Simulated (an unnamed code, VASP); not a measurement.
## Al3Cu in VASP and in the unnamed code

POSCAR

```
Al3Cu
1.0
    2.7784054294      0.0000000000      0.0000000000
    0.0000000000      2.7784054294      0.0000000000
    0.0000000000      0.0000000000      7.5134034100
Al Cu
3 1
Direct
    0.0000000000      0.0000000000      0.5000000000
    0.5000000000      0.5000000000      0.2261155100
    0.5000000000      0.5000000000      0.7738844900
    0.0000000000      0.0000000000      0.0000000000
```

INCAR.step1

```
SYSTEM = Al3Cu
  PREC = Accurate
  ENCUT = 520
  ISMEAR = 0
  SIGMA = 0.2
  LREAL = .FALSE.
  LASPH = .TRUE.
  NELM = 80
  NBANDS = 18
  GGA = PE
  ALGO = Normal
  EDIFF = 1E-4
  LWAVE = .TRUE.
  LCHARG = .FALSE.
```

Contents of INCAR.step2:

```
SYSTEM = Al3Cu
  PREC = Accurate
  ENCUT = 520
  EDIFF = 1E-6
  ISMEAR = 0
  SIGMA = 0.2
  LREAL = .FALSE.
  LASPH = .TRUE.
  NELM = 80
  ALGO = Normal
  ISIF = 2
  LWAVE = .FALSE.
  LCHARG = .FALSE.
  METAGGA = R2SCAN
  LMIXTAU = .TRUE.
  NBANDS = 18
  ISTART = 1
```

The input KPOINTS:

```
regular mesh
0
G
  16 16 6
  0 0 0
```

Input for the unnamed code:

```yaml
crystal:
  lattice:
    - [2.7784054294, 0.0, 0.0]
    - [0.0, 2.7784054294, 0.0]
    - [0.0, 0.0, 7.51340341]
  atoms:
    - { symbol: Al, position: [0.0, 0.0, 0.5] }
    - { symbol: Al, position: [0.5, 0.5, 0.22611551] }
    - { symbol: Al, position: [0.5, 0.5, 0.77388449] }
    - { symbol: Cu, position: [0.0, 0.0, 0.0] }
basis:
  ecutwfc: 500
kpoints:
  mp_grid: { grid: [16, 16, 6] }
hamiltonian:
  xc: r2scan
scf:
  occupations: { method: gaussian, width: 0.2 }
output:
  forces: true
  stress: true
  eigenvalues: true
```

Alike in both runs: task single point; functional r2SCAN; k mesh 16 × 16 × 6; occupations gaussian, width 0.2 eV; no spin polarisation.

```csv
,VASP,unnamed code
version,VASP 6.6.1,unnamed code
potentials or method,"VASP PAW PBE potentials, release 64 (Al, Cu)","scalar-relativistic, plane waves, PAW"
plane-wave cutoff (eV),520,500
valence electrons in the cell,20,28
```

|  | VASP | unnamed code | unnamed code less VASP |
| --- | --- | --- | --- |
| gap on the k mesh at the Fermi level (eV) | none | none | - |
| pressure (GPa) | 0.3 | 0.5 | +0.19 |
| traceless stress, the component that is largest in VASP (GPa) | 0.74 | 0.75 | +0.014 |
| rms of the force components (eV/Å) | 0.050 | 0.058 | +0.0084 |

VASP's potentials were made for PBE, not for r2SCAN. Atom by atom the forces differ by 0.008 eV/Å (rms over components). A gap of «none» marks a metal or a gap that the smearing closes. The functional is the same, so the differences come from potentials, cutoffs and numerics. VASP's potentials hold 20 valence electrons a cell and the unnamed code's 28, so a difference there can come from the potentials and not from the codes.

How long it took:

|  | VASP | unnamed code |
| --- | --- | --- |
| wall time | not given | 56 s |
| run on | 1 core | 1 thread |
| processor | Intel Xeon Platinum 8259CL (Skylake/Cascade Lake) | AMD EPYC (Zen 3) |
| launch command | `mpirun -np 1 vasp_std > vasp.out` | `dft run input.yaml --threads 1 --pin off --max-ram 2560MiB --backend cpu --events-out ev --progress --plain --runs-dir out` |

Each run was timed once on a host shared with other jobs, which can slow it. A run may also have computed things that aren't shown. The unnamed code was a development build.
